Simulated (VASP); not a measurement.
A run of VASP 6.6.1 is set up as follows.

The input INCAR:

```
  PREC = Accurate
  ENCUT = 520
  EDIFF = 1E-6
  ISMEAR = -1
  SIGMA = 0.05
  LREAL = False
  LASPH = True
  NELM = 150
  ALGO = Normal
  ISIF = 2
  LWAVE = False
  LCHARG = False
  ISPIN = 2
  MAGMOM = 1 1 1 1
  LORBIT = 11
  LMAXMIX = 4
  GGA = PE
  NBANDS = 34
```

File KPOINTS:

```
regular mesh
0
Gamma
  11 11 3
```

POSCAR

```
Y
1.0
    3.7405510275      0.0000000000      0.0000000000
   -1.8702755137      3.2394122139      0.0000000000
    0.0000000000      0.0000000000     11.9979158884
Y
4
Direct
    0.0000000000      0.0000000000      0.0000000000
    0.0000000000      0.0000000000      0.5000000000
    0.3333333333      0.6666666667      0.2500000000
    0.6666666667      0.3333333333      0.7500000000
```

Potentials or basis: VASP PAW PBE potentials, release 64 (Y_sv).

Launch:

```console
$ cat potpaw_PBE.64/Y_sv/POTCAR > POTCAR
$ mpirun -np 1 vasp_std > vasp.out
```

Problem. Predict the net moment.

Solution. 0.00 μB per cell.

Problem. What does it give for the pressure?

Solution. -3.8 GPa.

Stress tensor (GPa, compression positive):
```
-3.73  0.00  0.00
 0.00 -3.73  0.00
 0.00  0.00 -3.81
```

Caveat: the cell stands under tension.

The PBE single point behind this (4 atoms in its input) took 4.2 min of wall time on one MPI rank of AMD EPYC 9R45 (Zen 5). The host was shared with other jobs.
